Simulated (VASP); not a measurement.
Here is a VASP 6.6.1 calculation.

File INCAR:

```
SYSTEM = Pt
ALGO     = Normal         ! electronic algorithm
DIPOL    = 0.5 0.5 0.500
EDIFF    = 1E-6           ! SCF threshold, eV
EFIELD   = -0.1         
ENCUT    = 520            ! plane-wave cutoff, eV
GGA      = PS             ! functional
IDIPOL   = 3            
ISIF     = 2              ! what is computed and relaxed
ISMEAR   = -1             ! smearing method
LASPH    = .TRUE.         ! aspherical terms in the spheres
LCHARG   = .FALSE.        ! write CHGCAR
LDIPOL   = .TRUE.       
LREAL    = .FALSE.        ! projectors in reciprocal space
LWAVE    = .FALSE.        ! write WAVECAR
NBANDS   = 33             ! bands
NELM     = 80             ! most SCF steps
PREC     = Accurate       ! precision mode
SIGMA    = 0.08           ! smearing width, eV
```

KPOINTS

```
k-points
0
G
  13 13 1
  0 0 0
```

Contents of POSCAR:

```
Pt
1.0
    2.7712080012      0.0000000000      0.0000000000
    0.0000000000      2.7712080012      0.0000000000
    0.0000000000      0.0000000000     23.8382000000
Pt
5
Direct
    0.0000000000      0.0000000000      0.3382467083
    0.5000000000      0.5000000000      0.4182364288
    0.0000000000      0.0000000000      0.5000000000
    0.5000000000      0.5000000000      0.5817635707
    0.0000000000      0.0000000000      0.6617532922
```

Potentials or basis: VASP PAW PBE potentials, release 64 (Pt).

The run is started by

```sh
$ cat potpaw_PBE.64/Pt/POTCAR > POTCAR
$ mpirun -np 1 vasp_std > vasp.out
```

(1) Estimate the largest force.

(2) Estimate the band gap on the k mesh.

Answers

(1) 0.015 eV/Å.

(2) zero (bands 25 and 26 overlap by 1.38 eV).

Caveat: the PAW data sets were made with another functional, which shifts forces and pressure a little; spin-orbit coupling is left out, which moves the levels of the heavy elements.

Run time: the PBEsol single point behind this (5 atoms in its input) took 3.7 min (wall time) on one MPI rank of Intel Xeon 6975P-C (Granite Rapids). The host was shared with other jobs, which can slow a run.
